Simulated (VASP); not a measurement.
# TiB in VASP: further runs

Runs on TiB. Level: LDA. Tasks: single point.

Program: VASP 6.6.1. These are calculated values, not measurements. Logs are shortened: lines on timing, memory, paths and dates and some standing lists are left out, and cuts for length are marked.

## (1) The cell of the first run

Symmetry: R3m, No. 160, trigonal system. The conventional cell has a = 2.971 Å, b = 2.971 Å, c = 7.278 Å, α = 90.00°, β = 90.00°, γ = 120.00°. Ti (site symmetry 3m) has 3 B at 1.72 Å within 2.3 Å. Within 2.3 Å of B (site symmetry 3m) lie 3 Ti at 1.72 Å.

## (2) Single point, LDA

INCAR reads:

```
PREC = Accurate
ENCUT = 520
EDIFF = 1E-6
ISMEAR = -1
SIGMA = 0.05
LREAL = False
LASPH = True
NELM = 100
ALGO = Normal
ISIF = 2
LWAVE = False
LCHARG = False
NBANDS = 14
```

KPOINTS reads:

```
regular mesh
0
Gamma
  9 9 9
```

POSCAR reads:

```
TiB
1.0
    0.0000000000      2.1010000000      2.1010000000
    2.1010000000      0.0000000000      2.1010000000
    2.1010000000      2.1010000000      0.0000000000
Ti B
1 1
Direct
    0.1350342694      0.2883203237      0.2883227035
    0.1149657306     -0.0383203237     -0.0383227035
```

Potentials or basis: VASP PAW LDA potentials, release 64 (Ti_sv, B).

Run with:

```bash
$ cat potpaw_LDA.64/Ti_sv/POTCAR potpaw_LDA.64/B/POTCAR > POTCAR
$ mpirun -np 1 vasp_std > vasp.out
```

OUTCAR:

```text
PREC = Accurate
   ENCUT = 520
   EDIFF = 1E-6
   ISMEAR = -1
   LREAL = False
   LASPH = True
   NELM = 100
   ISIF = 2

 ion  position               nearest neighbor table
   1  0.135  0.288  0.288-   2 1.72   2 1.72   2 1.72   2 2.38
   2  0.115  0.962  0.962-   1 1.72   1 1.72   1 1.72   1 2.38

  LATTYP: Found a face centered cubic cell.
 ALAT       =     4.2020000000

  Lattice vectors:

 A1 = (   0.0000000000,   2.1010000000,   2.1010000000)
 A2 = (   2.1010000000,   0.0000000000,   2.1010000000)
 A3 = (   2.1010000000,   2.1010000000,   0.0000000000)

Analysis of symmetry for initial positions (statically):
=====================================================================
 Subroutine PRICEL returns:
 Original cell was already a primitive cell.

 Routine SETGRP: Setting up the symmetry group for a
 face centered cubic supercell.

 Subroutine GETGRP returns: Found  6 space group operations
 (whereof  6 operations were pure point group operations)
 out of a pool of 48 trial point group operations.

The static configuration has the point symmetry C_3v.

Analysis of symmetry for dynamics (positions and initial velocities):
=====================================================================
 Subroutine PRICEL returns:
 Original cell was already a primitive cell.

 Routine SETGRP: Setting up the symmetry group for a
 face centered cubic supercell.

 Subroutine GETGRP returns: Found  6 space group operations
 (whereof  6 operations were pure point group operations)
 out of a pool of 48 trial point group operations.

The dynamic configuration has the point symmetry C_3v.

 Subroutine INISYM returns: Found  6 space group operations
 (whereof  6 operations are pure point group operations),
 and found     1 'primitive' translations

----------------------------------------------------------------------------------------

                                     Primitive cell

  volume of cell :      18.5485

  direct lattice vectors                    reciprocal lattice vectors
     0.000000000  2.101000000  2.101000000    -0.237981913  0.237981913  0.237981913
     2.101000000  0.000000000  2.101000000     0.237981913 -0.237981913  0.237981913
     2.101000000  2.101000000  0.000000000     0.237981913  0.237981913 -0.237981913

  length of vectors
     2.971262695  2.971262695  2.971262695     0.412196765  0.412196765  0.412196765

  position of ions in fractional coordinates (direct lattice)
     0.135034269  0.288320324  0.288322704
     0.114965731  0.961679676  0.961677296

  ion indices of the primitive-cell ions
   primitive index   ion index
                 1           1
                 2           2

----------------------------------------------------------------------------------------

 KPOINTS: regular mesh

Automatic generation of k-mesh.
 Grid dimensions read from file:
 generate k-points for:    9    9    9

 Generating k-lattice:

  Cartesian coordinates                     Fractional coordinates (reciprocal lattice)
    -0.026442435  0.026442435  0.026442435     0.111111111  0.000000000  0.000000000
     0.026442435 -0.026442435  0.026442435     0.000000000  0.111111111  0.000000000
     0.026442435  0.026442435 -0.026442435     0.000000000  0.000000000  0.111111111

  Length of vectors
     0.045799641  0.045799641  0.045799641

  Shift w.r.t. Gamma in fractional coordinates (k-lattice)
     0.000000000  0.000000000  0.000000000

 Subroutine IBZKPT returns following result:
 ===========================================

 Found     85 irreducible k-points:

 Following reciprocal coordinates:
            Coordinates               Weight
  0.000000  0.000000  0.000000      1.000000
  0.111111  0.000000  0.000000      2.000000
  0.000000  0.111111  0.000000      6.000000
  0.222222  0.000000  0.000000      2.000000
  0.000000  0.222222  0.000000      6.000000
  0.333333  0.000000  0.000000      2.000000
[... 16 lines left out ...]
 -0.333333  0.111111  0.000000      6.000000
  0.000000 -0.333333  0.111111     12.000000
 [... further k-points ...]
   k-points           NKPTS =     85   k-points in BZ     NKDIM =     85   number of bands    NBANDS=     14
   number of dos      NEDOS =    301   number of ions     NIONS =      2
   total plane-waves  NPLWV =  13824
   dimension x,y,z NGX =    24 NGY =   24 NGZ =   24
   dimension x,y,z NGXF=    48 NGYF=   48 NGZF=   48
   ions per type =               1   1
   NGX,Y,Z   is equivalent  to a cutoff of  13.43, 13.43, 13.43 a.u.
   NGXF,Y,Z  is equivalent  to a cutoff of  26.86, 26.86, 26.86 a.u.
 SYSTEM =  unknown system
   PREC   = accura    normal or accurate (medium, high low for compatibility)
   ISTART =      0    job   : 0-new  1-cont  2-samecut
   ICHARG =      2    charge: 1-file 2-atom 10-const
   ISPIN  =      1    spin polarized calculation?
   LNONCOLLINEAR =      F non collinear calculations
   LSORBIT =      F    spin-orbit coupling
   LASPH  =      T    aspherical Exc in radial PAW
   ENCUT  =  520.0 eV  38.22 Ry    6.18 a.u.   5.52  5.52  5.52*2*pi/ulx,y,z
   NELM   =    100;   NELMIN=  2; NELMDL= -5     # of ELM steps
   EDIFF  = 0.1E-05   stopping-criterion for ELM
   LREAL  =      F    real-space projection
   EDIFFG = 0.1E-04   stopping-criterion for IOM
   NSW    =      0    number of steps for IOM
   IBRION =     -1    ionic relax: 0-MD 1-quasi-New 2-CG
   NFREE  =      0    steps in history (QN), initial steepest desc. (CG)
   ISIF   =      2    stress and relaxation
   ISYM   =      2    0-nonsym 1-usesym 2-fastsym
   POTIM  = 0.5000    time-step for ionic-motion
   TEBEG  =    0.0;   TEEND  =   0.0 temperature during run
   PSTRESS=    0.0 pullay stress
   NELECT =      15.0000    total number of electrons
   NUPDOWN=      -1.0000    fix difference up-down
   EMIN   =  10.00;   EMAX   =-10.00  energy-range for DOS
   EFERMI =   0.00;   METHOD = LEGACY
   ISMEAR =    -1;   SIGMA  =   0.05  broadening in eV -4-tet -1-fermi 0-gaus
   EFERMI_NEDOS =   21; number of points for ismear=-14 and -15
   IALGO  =     38    algorithm
   IMIX   =      4    mixing-type and parameters
     AMIX     =   0.40;   BMIX     =  1.00
     AMIX_MAG =   1.60;   BMIX_MAG =  1.00
  volume/ion in A,a.u.               =       9.27        62.59
  Fermi-wavevector in a.u.,A,eV,Ry     =   1.525232  2.882270 31.651671  2.326332
  Thomas-Fermi vector in A             =   2.633430
   LORBIT       =      0    0 simple, 1 ext, 2 COOP (PROOUT), +10 PAW based schemes
   GGA     = CA    functional components
   LHFCALC =     F    Hartree Fock is set to
   AEXX    =    0.0000 exact exchange contribution
   IVDW    =     0    specifies the selected vdW correction
   LEPSILON=     F    determine dielectric tensor
   LRPA    =     F    only Hartree local field effects (RPA)
 non-spin polarized calculation
  energy-cutoff  :      520.00
  volume of cell :       18.55
 maximum number of plane-waves:       531
 NGX is ok and might be reduce to    24
   NGX = 11   NGY = 11   NGZ = 11

 number of electron      15.0000000 magnetization

 Free energy of the ion-electron system (eV)
  ---------------------------------------------------
  ext. energy  EPLUGINS =         0.00000000
  ---------------------------------------------------
  free energy    TOTEN  =       -11.19465235 eV

  energy without entropy =      -11.18869557  energy(sigma->0) =      -11.19167396

 E-fermi :   9.9450     XC(G=0): -12.9984

 val. band max:        9.9347173398   @ k =   0.0000  -0.3333   0.1111
 cond. band min:       9.9486163783   @ k =   0.0000  -0.2222   0.2222
 fundamental gap:      0.0138990385
 Fermi energy:         9.9449677218

 k-point     1 :       0.0000    0.0000    0.0000
  band No.  band energies     occupation
      1     -45.1443      2.00000
      2     -21.7850      2.00000
      3     -21.7849      2.00000
      4     -21.4299      2.00000
      5       0.3818      2.00000
      6       6.9328      2.00000
      7       6.9329      2.00000
      8       9.9810      0.65416
      9      12.1833      0.00000
     10      12.1833      0.00000
     11      14.6632      0.00000
     12      23.5981      0.00000
     13      24.9271      0.00000
     14      24.9272      0.00000

 k-point     2 :       0.1111    0.0000    0.0000
  band No.  band energies     occupation
      1     -45.1307      2.00000
      2     -21.7953      2.00000
      3     -21.7952      2.00000
      4     -21.5141      2.00000
      5       0.6806      2.00000
      6       6.9174      2.00000
      7       6.9174      2.00000
      8       9.3104      1.99999
      9      12.2371      0.00000
     10      12.2371      0.00000
     11      15.3665      0.00000
     12      23.2999      0.00000
     13      24.7905      0.00000
     14      24.7906      0.00000

 k-point     3 :       0.0000    0.1111    0.0000
  band No.  band energies     occupation
      1     -45.1312      2.00000
      2     -21.8713      2.00000
      3     -21.8034      2.00000
      4     -21.4447      2.00000
      5       0.7415      2.00000
      6       6.8593      2.00000
      7       7.2544      2.00000
      8       9.8881      1.51455
      9      11.7623      0.00000
     10      11.9734      0.00000
     11      15.3805      0.00000
     12      23.1788      0.00000
     13      24.0801      0.00000
     14      24.0895      0.00000
[... 324 lines left out ...]
 k-point    23 :      -0.3333    0.1111    0.0000
  band No.  band energies     occupation
      1     -45.0396      2.00000
      2     -22.0202      2.00000
      3     -21.9148      2.00000
      4     -21.8656      2.00000
      5       3.1435      2.00000
      6       6.4906      2.00000
      7       6.6921      2.00000
      8       6.9747      2.00000
      9      12.7559      0.00000
     10      13.8414      0.00000
     11      16.9658      0.00000
     12      21.6125      0.00000
     13      22.6863      0.00000
     14      23.4960      0.00000

 k-point    24 :       0.0000   -0.3333    0.1111
  band No.  band energies     occupation
      1     -45.0428      2.00000
      2     -22.4024      2.00000
      3     -21.9743      2.00000
      4     -21.5191      2.00000
      5       3.6362      2.00000
      6       6.7252      2.00000
      7       8.4428      2.00000
      8       9.9347      1.10215
      9      11.0620      0.00000
     10      12.2276      0.00000
     11      15.7493      0.00000
     12      17.7318      0.00000
     13      18.6850      0.00000
     14      25.1852      0.00000

 [... further k-points ...]
[... 5 lines left out ...]
  --------------------------------------------------------------------------------------
  -------------------------------------------------------------------------------------
  Total       12.7111009     12.7111009     12.7111009      6.3350081     -6.3350081      6.3350081
  in kB     1097.9576667   1097.9576667   1097.9576667    547.2044318   -547.2044318    547.2044318
  external PRESSURE =    1097.9576667 kB  Pullay stress =       0.0000000 kB

 VOLUME and BASIS-vectors are now :
 -----------------------------------------------------------------------------
  energy-cutoff  :      520.00
  volume of cell :       18.55
      direct lattice vectors                 reciprocal lattice vectors
     0.000000000  2.101000000  2.101000000    -0.237981913  0.237981913  0.237981913
     2.101000000  0.000000000  2.101000000     0.237981913 -0.237981913  0.237981913
     2.101000000  2.101000000  0.000000000     0.237981913  0.237981913 -0.237981913

 POSITION                                       TOTAL-FORCE (eV/Angst)
 -----------------------------------------------------------------------------------
      1.21153      0.88947      0.88947        -0.005591      0.005591      0.005591
      4.04097      2.26203      2.26203         0.005591     -0.005591     -0.005591
 -----------------------------------------------------------------------------------
    total drift:                                0.003225     -0.003226      0.006599

  FREE ENERGIE OF THE ION-ELECTRON SYSTEM (eV)
  ---------------------------------------------------
  free  energy   TOTEN  =       -11.1946523506 eV

  energy  without entropy=      -11.1886955732  energy(sigma->0) =      -11.19167396
```

Wall time 9.6 s (1 thread of Intel Xeon Platinum 8488C (Sapphire Rapids), shared host); peak memory 0.14 GiB.

What came out:

```
Free energy   : -11.1947 eV
Pressure      : 109.8 GPa
Largest force : 0.010 eV/Å
```

Forces on the atoms (eV/Å):
```
Ti  -0.006  0.006  0.006
B    0.006 -0.006 -0.006
```

## (3) Single point, LDA

INCAR reads:

```
SYSTEM = TiB
ALGO = Normal ; EDIFF = 1E-7
ENCUT = 520 ; ISIF = 2
ISMEAR = -1 ; LASPH = .TRUE.
LCHARG = .FALSE. ; LREAL = .FALSE.
LWAVE = .FALSE. ; NBANDS = 14
NELM = 60 ; PREC = Accurate
SIGMA = 0.05
```

KPOINTS reads:

```
k-points
0
G
  9 9 9
  0 0 0
```

POSCAR reads:

```
TiB
1.0
    0.0000000000      2.1010000000      2.1010000000
    2.1010000000      0.0000000000      2.1010000000
    2.1010000000      2.1010000000      0.0000000000
Ti B
1 1
Direct
   -0.0592622561      0.3796625416      0.3397996192
    0.3092622561     -0.1296625416     -0.0897996192
```

Potentials or basis: VASP PAW LDA potentials, release 64 (Ti_sv, B).

Run with:

```bash
$ cat potpaw_LDA.64/Ti_sv/POTCAR potpaw_LDA.64/B/POTCAR > POTCAR
$ mpirun -np 1 vasp_std > vasp.out
```

It took 23 s on 1 thread of Intel Xeon Platinum 8488C (Sapphire Rapids), shared host; peak memory 0.17 GiB.

Results (log left out):

```
Free energy   : -15.2784 eV
Pressure      : 59.5 GPa
Largest force : 5.709 eV/Å
```

Forces in eV/Å, atoms in the order of the input:
```
Ti   1.651 -1.651 -5.209
B   -1.651  1.651  5.209
```

Stress tensor (GPa, compression positive):
```
 48.70   3.90  10.68
  3.90  48.70 -10.68
 10.68 -10.68  81.20
```

Levels at points of the mesh, in eV from the Fermi level:
```
           k point  band 4  band 5  band 6  band 7  band 8  band 9  band 10  band 11  band 12  band 13
(0.00, 0.00, 0.00)  -30.77   -9.39    0.47    0.52    1.08    1.73     2.67     6.86     6.91     7.77
```

Caveat: forces of over 1 eV/Å act on the atoms, so gaps and moduli don't describe the material at rest.

## (4) Single point, LDA

INCAR reads:

```
SYSTEM = TiB
  ALGO = Normal
  EDIFF = 1E-6
  ENCUT = 520
  ISIF = 2
  ISMEAR = -1
  LASPH = .True.
  LCHARG = .True.
  LELF = .True.
  LREAL = .False.
  LVHAR = .True.
  LWAVE = .False.
  NBANDS = 14
  NELM = 60
  PREC = Accurate
  SIGMA = 0.05
```

KPOINTS reads:

```
k-points
0
Gamma
  9 9 9
  0 0 0
```

POSCAR reads:

```
TiB
1.0
    0.0000000000      2.1010000000      2.1010000000
    2.1010000000      0.0000000000      2.1010000000
    2.1010000000      2.1010000000      0.0000000000
Ti B
1 1
Direct
   -0.0655961447      0.1965809139      0.4345076154
    0.3155961447      0.0534190861     -0.1845076154
```

Run with:

```bash
$ cat potpaw_LDA.64/Ti_sv/POTCAR potpaw_LDA.64/B/POTCAR > POTCAR
$ mpirun -np 1 vasp_std > vasp.out
```

Wall time 22 s (1 thread of Intel Xeon Platinum 8488C (Sapphire Rapids), shared host); peak memory 0.17 GiB.

It converged, with:

```yaml
Free_energy: -12.2497 eV
Pressure: 97.5 GPa
Largest_force: 5.496 eV/Å
```

Forces in eV/Å, atoms in the order of the input:
```
Ti   3.168 -3.168  3.183
B   -3.168  3.168 -3.183
```

Stress tensor (GPa, compression positive):
```
 97.40  52.93 -53.02
 52.93  97.40  53.02
-53.02  53.02  97.57
```

Levels at points of the mesh, in eV from the Fermi level:
```
           k point  band 5  band 6  band 7  band 8  band 9  band 10  band 11  band 12
(0.00, 0.00, 0.00)   -9.39   -1.95   -1.94    0.03    2.16     2.16     6.36    11.75
```

Caveat: forces of over 1 eV/Å act on the atoms, so gaps and moduli don't describe the material at rest.
